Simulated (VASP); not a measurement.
A run of VASP 6.6.1:

Contents of POSCAR:

```
TiSe
1.0
    3.2035900000      0.0000000000      0.0000000000
    0.0000000000      3.2035900000      0.0000000000
    0.0000000000      0.0000000000      3.2035900000
Ti Se
1 1
Direct
    0.0000000000      0.0000000000      0.0000000000
    0.5000000000      0.5000000000      0.5000000000
```

File INCAR.step1:

```
SYSTEM = TiSe
PREC     = Accurate       ! precision mode
ENCUT    = 500            ! plane-wave cutoff, eV
EDIFF    = 1E-5           ! SCF threshold, eV
ISMEAR   = -1             ! smearing method
SIGMA    = 0.05           ! smearing width, eV
LREAL    = .FALSE.        ! projectors in reciprocal space
LASPH    = .TRUE.         ! aspherical terms in the spheres
NELM     = 120            ! most SCF steps
ALGO     = Normal         ! electronic algorithm
LWAVE    = .TRUE.         ! write WAVECAR
LCHARG   = .FALSE.        ! write CHGCAR
GGA      = PE             ! functional
NBANDS   = 16             ! bands
GGA_COMPAT= .FALSE.      
IBRION   = 2              ! ionic algorithm
ISIF     = 3              ! what is computed and relaxed
EDIFFG   = -0.005         ! ionic threshold
NELMIN   = 4            
NSW      = 100            ! ionic steps
```

The input INCAR.step2:

```
SYSTEM = TiSe
PREC     = Accurate       ! precision mode
ENCUT    = 500            ! plane-wave cutoff, eV
EDIFF    = 1E-7           ! SCF threshold, eV
ISMEAR   = -1             ! smearing method
SIGMA    = 0.05           ! smearing width, eV
LREAL    = .FALSE.        ! projectors in reciprocal space
LASPH    = .TRUE.         ! aspherical terms in the spheres
NELM     = 120            ! most SCF steps
ALGO     = Normal         ! electronic algorithm
ISIF     = 3              ! what is computed and relaxed
LWAVE    = .FALSE.        ! write WAVECAR
LCHARG   = .FALSE.        ! write CHGCAR
GGA      = PE             ! functional
LHFCALC  = .TRUE.         ! exact exchange
HFSCREEN = 0.2079         ! screening, 1/A
PRECFOCK = Normal       
IBRION   = 2              ! ionic algorithm
NSW      = 60             ! ionic steps
EDIFFG   = -0.01          ! ionic threshold
ISTART   = 1            
GGA_COMPAT= .FALSE.      
NELMIN   = 4
```

File KPOINTS:

```
Automatic mesh
0
G
  4 4 4
  0 0 0
```

Potentials or basis: VASP PAW PBE potentials, release 64 (Ti_sv, Se).

Launch:

```console
$ cat potpaw_PBE.64/Ti_sv/POTCAR potpaw_PBE.64/Se/POTCAR > POTCAR
$ cp INCAR.step1 INCAR
$ mpirun -np 1 vasp_std > vasp.out
$ cp INCAR.step2 INCAR
$ mpirun -np 1 vasp_std > vasp.out
```

Hardware: 1 thread of Oxide Virtual Turin-like Processor, on a shared host.

**Question.** How long does it take, and how much memory?

**Answer.** It took 15 min on 1 thread of Oxide Virtual Turin-like Processor, with other jobs on the host, peak memory 0.22 GiB. Counts: k points 10, ion steps 3.
